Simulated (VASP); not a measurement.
# Ir (a cell with a defect) in VASP: further runs, part 2 of 2

VASP 6.6.1.

## (4) Single point, PBE

File INCAR:

```
PREC = Accurate ; ENCUT = 400
EDIFF = 1E-6 ; ISMEAR = 1
SIGMA = 0.1 ; LREAL = Auto
LASPH = T ; NELM = 120
ALGO = Normal ; ISIF = 2
LWAVE = F ; LCHARG = T
GGA = PE ; LELF = T
LVHAR = T ; NBANDS = 180
GGA_COMPAT = F
```

File KPOINTS:

```
Automatic mesh
0
Gamma
  1 1 1
```

File POSCAR:

```
Ir
1.0
    0.0000000000      5.8050291800      5.8050291800
    5.8050291800      0.0000000000      5.8050291800
    7.7400389100      7.7400389100      0.0000000000
Ir
35
Direct
   -0.0179791063      0.0224371682     -0.0121769529
    0.0289451068     -0.0430949778      0.2444816855
    0.0414510283     -0.0209619632      0.4774676802
   -0.0149919934      0.0194872174      0.7227146188
    0.0069756862      0.3050474884      0.0208551333
    0.0190872243      0.3203580059      0.2711774180
    0.0688454536      0.3381275931      0.5009518890
   -0.0375482195      0.3789248195      0.7692239415
   -0.0424930865      0.6284849775      0.0280857517
   -0.0172290847      0.6674366530      0.2421253484
   -0.0475034739      0.6892224383      0.5210606742
   -0.0075046977      0.6873537935      0.7454917012
    0.3150101727     -0.0062231094     -0.0255689926
    0.3369707955      0.0101477525      0.2141871906
    0.3450170400     -0.0104381951      0.4863946999
    0.3687769020      0.0153401489      0.7046592901
    0.3064253009      0.3617443792     -0.0012105854
    0.3664736610      0.2823247352      0.2420047218
    0.3969280934      0.3493140369      0.4831371784
    0.3057464344      0.3303460798      0.7543095430
    0.3324828915      0.6342546809      0.0396155364
    0.3377814090      0.6628212190      0.2702955091
    0.3423462898      0.6571937367      0.5271040093
    0.2743218478      0.7117871193      0.7899501515
    0.6890653747     -0.0289005719      0.0099282163
    0.6872923323     -0.0111621183      0.2593370849
    0.6998724306      0.0574539013      0.4787053784
    0.6378504111      0.0466133107      0.7617618294
    0.6471719132      0.3241401721     -0.0191079870
    0.6617027193      0.3449274706      0.2165330619
    0.6949675673      0.3402590583      0.7194595841
    0.6361756600      0.7013833899     -0.0027448895
    0.6716515629      0.5812035730      0.2972261824
    0.6803604037      0.6506365458      0.4938917574
    0.6231928395      0.6599334849      0.7657481180
```

Potentials or basis: VASP PAW PBE potentials, release 64 (Ir).

Started as:

```sh
$ cat potpaw_PBE.64/Ir/POTCAR > POTCAR
$ mpirun -np 1 vasp_gam > vasp.out
```

OUTCAR:

```text
PREC = Accurate
   ENCUT = 400
   EDIFF = 1E-6
   ISMEAR = 1
   LREAL = Auto
   LASPH = T
   NELM = 120
   ISIF = 2
   GGA = PE

 ion  position               nearest neighbor table
   1  0.982  0.022  0.988-  25 2.52  13 2.56  29 2.63   5 2.64   8 2.69  26 2.72   2 2.77  10 2.85
                             4 2.90  21 3.07   9 3.14  16 3.14  24 3.34
   2  0.029  0.957  0.244-  22 2.50  10 2.60  26 2.61  14 2.61   5 2.67  11 2.69  13 2.69   3 2.70
                            27 2.74   1 2.77   6 3.10  30 3.11
   3  0.041  0.979  0.477-  27 2.54   6 2.56  11 2.58  15 2.59  23 2.60   4 2.65  14 2.67  12 2.69
                             2 2.70   7 3.21  28 3.25
   4  0.985  0.019  0.723-  31 2.52  24 2.54  28 2.57  12 2.58   7 2.64   3 2.65  15 2.78  25 2.83
                             1 2.90  16 3.04   8 3.14   9 3.28
   5  0.007  0.305  0.021-   9 2.51  30 2.54  13 2.60  17 2.60   1 2.64   2 2.67   8 2.68  20 2.71
                             6 2.86  12 3.08  29 3.11  32 3.16
   6  0.019  0.320  0.271-  33 2.55   3 2.56  18 2.58  10 2.58  14 2.65   9 2.66  17 2.71   7 2.82
                             5 2.86   2 3.10  30 3.17  27 3.39
   7  0.069  0.338  0.501-  11 2.63  15 2.64   4 2.64  19 2.65  18 2.73   8 2.76  31 2.79   6 2.82
                            10 2.88  34 2.94   3 3.21  16 3.33
[... 299 lines left out ...]
      5       1.4899      2.00000
      6       1.5933      2.00000
[... 161 lines left out ...]
    168       9.9569     -0.00000
    169       9.9906     -0.00000
 [bands above 169 left out]

------------------------ aborting loop because EDIFF is reached ----------------------------------------

  FORCE on cell =-STRESS in cart. coord.  units (eV):
  Direction    XX          YY          ZZ          XY          YZ          ZX
  --------------------------------------------------------------------------------------
  -------------------------------------------------------------------------------------
  Total       34.4835650     46.4016522     58.3353865    -26.2670395     11.4693373     22.7490497
  in kB      105.9109311    142.5154908    179.1681084    -80.6751453     35.2262939     69.8701843
  external PRESSURE =     142.5315101 kB  Pullay stress =       0.0000000 kB

 VOLUME and BASIS-vectors are now :
 -----------------------------------------------------------------------------
  energy-cutoff  :      400.00
  volume of cell :      521.65
      direct lattice vectors                 reciprocal lattice vectors
     0.000000000  5.805029180  5.805029180    -0.086132211  0.086132211  0.086132211
     5.805029180  0.000000000  5.805029180     0.086132211 -0.086132211  0.086132211
     7.740038910  7.740038910  0.000000000     0.064599158  0.064599158 -0.064599158

 POSITION                                       TOTAL-FORCE (eV/Angst)
 -----------------------------------------------------------------------------------
      7.77604     13.34645      5.83091        -0.028692      0.002672      0.006076
      7.44716      2.06032      5.72289         0.014938     -0.010282      0.005285
      9.37896      3.93624      5.92397         0.024927     -0.010953      0.010780
      5.70696     11.31184      5.83112         0.011474      0.009795      0.005006
      1.93223      0.20191      1.81130         0.008169     -0.023626     -0.011954
      3.95861      2.20973      1.97049         0.016609      0.011383     -0.044022
[... 27 lines left out ...]
      7.59971      7.77225      7.72648         0.017438      0.005383      0.002555
      9.75785      9.54457      7.44859         0.004347     -0.031545      0.028609
 -----------------------------------------------------------------------------------
    total drift:                               -0.000609     -0.000108     -0.002824

  FREE ENERGIE OF THE ION-ELECTRON SYSTEM (eV)
  ---------------------------------------------------
  free  energy   TOTEN  =      -296.8280729534 eV

  energy  without entropy=     -296.8255329598  energy(sigma->0) =     -296.82722629
```

stdout:

```text
POSCAR found type information on POSCAR Ir
 POSCAR found :  1 types and      35 ions
 scaLAPACK will be used
 LDA part: xc-table for (Slater+PW92), standard interpolation
 POSCAR, INCAR and KPOINTS ok, starting setup
 FFT: planning ... GRIDC
 FFT: planning ... GRID_SOFT
 FFT: planning ... GRID
 WAVECAR not read
 entering main loop
```

It took 10 min on 1 thread of Intel Xeon (Emerald Rapids), shared host; peak memory 0.47 GiB.

What came out:

| Quantity | Value |
| --- | --- |
| Free energy | -296.8281 eV |
| Pressure | 14.3 GPa |
| Largest force | 0.048 eV/Å |
| Band gap on the k mesh | zero (an odd number of electrons rules out a gap without spin polarisation) |

Forces in eV/Å, atoms in the order of the input:
```
Ir  -0.029  0.003  0.006
Ir   0.015 -0.010  0.005
Ir   0.025 -0.011  0.011
Ir   0.011  0.010  0.005
Ir   0.008 -0.024 -0.012
Ir   0.017  0.011 -0.044
Ir  -0.003  0.008  0.006
Ir  -0.032  0.025  0.018
Ir   0.009 -0.009  0.012
Ir  -0.013  0.014  0.015
Ir  -0.007 -0.014 -0.017
Ir   0.024  0.001 -0.004
Ir   0.001  0.008 -0.007
Ir  -0.036  0.023  0.001
Ir   0.004  0.014 -0.009
Ir   0.009 -0.007 -0.011
Ir  -0.041 -0.015  0.010
Ir   0.043 -0.003 -0.002
Ir   0.017 -0.006 -0.003
Ir   0.002  0.003  0.024
Ir   0.022 -0.013 -0.007
Ir  -0.004 -0.009  0.000
Ir  -0.010  0.014 -0.006
Ir  -0.009  0.008 -0.009
Ir   0.013 -0.007 -0.007
Ir  -0.003  0.005 -0.014
Ir  -0.006  0.022  0.004
Ir  -0.030 -0.009  0.015
Ir  -0.005  0.017 -0.019
Ir  -0.005  0.005  0.024
Ir  -0.004 -0.038 -0.003
Ir  -0.017  0.009  0.001
Ir   0.012  0.001 -0.015
Ir   0.017  0.005  0.003
Ir   0.004 -0.032  0.029
```

Stress tensor (GPa, compression positive):
```
10.59 -8.07  6.99
-8.07 14.25  3.52
 6.99  3.52 17.92
```

Levels at points of the mesh, in eV from the Fermi level:
| k point | band 153 | band 154 | band 155 | band 156 | band 157 | band 158 | band 159 | band 160 | band 161 | band 162 |
| --- | --- | --- | --- | --- | --- | --- | --- | --- | --- | --- |
| (0.00, 0.00, 0.00) | -0.39 | -0.27 | -0.24 | -0.22 | -0.17 | 0.00 | 0.06 | 0.11 | 0.17 | 0.26 |

Caveat: the k points lie up to 0.94 Å⁻¹ apart, too coarse for converged energies and pressures of a metal; spin-orbit coupling is left out, which moves the levels of the heavy elements.

## (5) Single point, PBE

File INCAR:

```
ALGO = Normal
EDIFF = 1E-6
ENCUT = 400
GGA = PE
GGA_COMPAT = F
ISIF = 2
ISMEAR = 1
LASPH = T
LCHARG = T
LELF = T
LREAL = Auto
LVHAR = T
LWAVE = F
NBANDS = 180
NELM = 120
PREC = Accurate
SIGMA = 0.1
```

File KPOINTS:

```
k-points
0
Gamma
  1 1 1
```

File POSCAR:

```
Ir
1.0
    0.0000000000      5.8050291800      5.8050291800
    5.8050291800      0.0000000000      5.8050291800
    7.7400389100      7.7400389100      0.0000000000
Ir
35
Direct
   -0.0179790655      0.0224370965     -0.0121769414
    0.0289451603     -0.0430949599      0.2444816521
    0.0414510406     -0.0209619101      0.4774676901
   -0.0149920004      0.0194872405      0.7227145839
    0.0069757617      0.3050474761      0.0208551277
    0.0190872426      0.3203579073      0.2711774481
    0.0688453904      0.3381275854      0.5009519390
   -0.0375482178      0.3789247964      0.7692239754
   -0.0424930681      0.6284849545      0.0280857115
   -0.0172291124      0.6674366967      0.2421253332
   -0.0475034649      0.6892223753      0.5210606881
   -0.0075046996      0.6873538231      0.7454917304
    0.3150101306     -0.0062230523     -0.0255689929
    0.3369708298      0.0101476665      0.2141872307
    0.3450170426     -0.0104381904      0.4863947125
    0.3687769576      0.0153401468      0.7046592483
    0.3064252469      0.3617443487     -0.0012105236
    0.3664736962      0.2823247652      0.2420046620
    0.3969280651      0.3493140064      0.4831372353
    0.3057464390      0.3303461431      0.7543095155
    0.3324829110      0.6342546929      0.0396155631
    0.3377814201      0.6628211299      0.2702955404
    0.3423463411      0.6571936818      0.5271040039
    0.2743217907      0.7117871197      0.7899501632
    0.6890653563     -0.0289005438      0.0099281801
    0.6872923247     -0.0111620455      0.2593370684
    0.6998723648      0.0574538886      0.4787054100
    0.6378503682      0.0466133746      0.7617618036
    0.6471718545      0.3241402311     -0.0191079789
    0.6617027892      0.3449274651      0.2165330200
    0.6949675660      0.3402590993      0.7194595615
    0.6361756996      0.7013832961     -0.0027448828
    0.6716515764      0.5812036245      0.2972261544
    0.6803603182      0.6506366089      0.4938917678
    0.6231929053      0.6599334614      0.7657480885
```

Started as:

```sh
$ cat potpaw_PBE.64/Ir/POTCAR > POTCAR
$ mpirun -np 1 vasp_gam > vasp.out
```

It took 11 min on 1 thread of Intel Xeon 8481C, shared host; peak memory 0.47 GiB.

Results (log left out):

```
Free energy            : -296.8281 eV
Pressure               : 14.3 GPa
Largest force          : 0.048 eV/Å
Band gap on the k mesh : zero (an odd number of electrons rules out a gap without spin polarisation)
```

Forces on the atoms (eV/Å):
```
Ir  -0.029  0.003  0.006
Ir   0.015 -0.010  0.005
Ir   0.025 -0.011  0.011
Ir   0.011  0.010  0.005
Ir   0.008 -0.024 -0.012
Ir   0.017  0.011 -0.044
Ir  -0.003  0.008  0.006
Ir  -0.032  0.025  0.018
Ir   0.009 -0.009  0.012
Ir  -0.013  0.014  0.015
Ir  -0.007 -0.014 -0.017
Ir   0.024  0.001 -0.004
Ir   0.001  0.008 -0.007
Ir  -0.036  0.023  0.001
Ir   0.004  0.014 -0.009
Ir   0.009 -0.007 -0.011
Ir  -0.041 -0.015  0.010
Ir   0.043 -0.003 -0.002
Ir   0.017 -0.006 -0.003
Ir   0.002  0.003  0.024
Ir   0.022 -0.013 -0.007
Ir  -0.004 -0.009  0.000
Ir  -0.010  0.014 -0.006
Ir  -0.009  0.008 -0.009
Ir   0.013 -0.007 -0.007
Ir  -0.003  0.005 -0.014
Ir  -0.006  0.022  0.004
Ir  -0.030 -0.009  0.015
Ir  -0.005  0.017 -0.019
Ir  -0.005  0.005  0.024
Ir  -0.004 -0.038 -0.003
Ir  -0.017  0.009  0.001
Ir   0.012  0.001 -0.015
Ir   0.017  0.005  0.003
Ir   0.004 -0.032  0.029
```

Stress tensor (GPa, compression positive):
```
10.59 -8.07  6.99
-8.07 14.25  3.52
 6.99  3.52 17.92
```

Levels at points of the mesh, in eV from the Fermi level:
| k point | band 154 | band 155 | band 156 | band 157 | band 158 | band 159 | band 160 | band 161 |
| --- | --- | --- | --- | --- | --- | --- | --- | --- |
| (0.00, 0.00, 0.00) | -0.27 | -0.24 | -0.22 | -0.17 | 0.00 | 0.06 | 0.11 | 0.17 |

Caveat: the k points lie up to 0.94 Å⁻¹ apart, too coarse for converged energies and pressures of a metal; spin-orbit coupling is left out, which moves the levels of the heavy elements.

## (6) Overview

```csv
cell,gap on the mesh (eV),pressure (GPa),largest force (eV/Å)
"as given, atomic positions A",none,12.5,0.04
"as given, atomic positions B",none,13.9,0.50
"as given, atomic positions C",none,14.3,0.05
```

Alike in all rows: task single point; level PBE; potentials or basis VASP PAW PBE potentials, release 64 (Ir); no spin polarisation; k mesh 1 × 1 × 1; cutoff (eV) 400; smearing methfessel-paxton 0.1 eV.

Caveats: all runs use coarse meshes; spin-orbit coupling is left out, which moves the levels of the heavy elements.

Absolute energies hang on the potentials; compare differences alone.
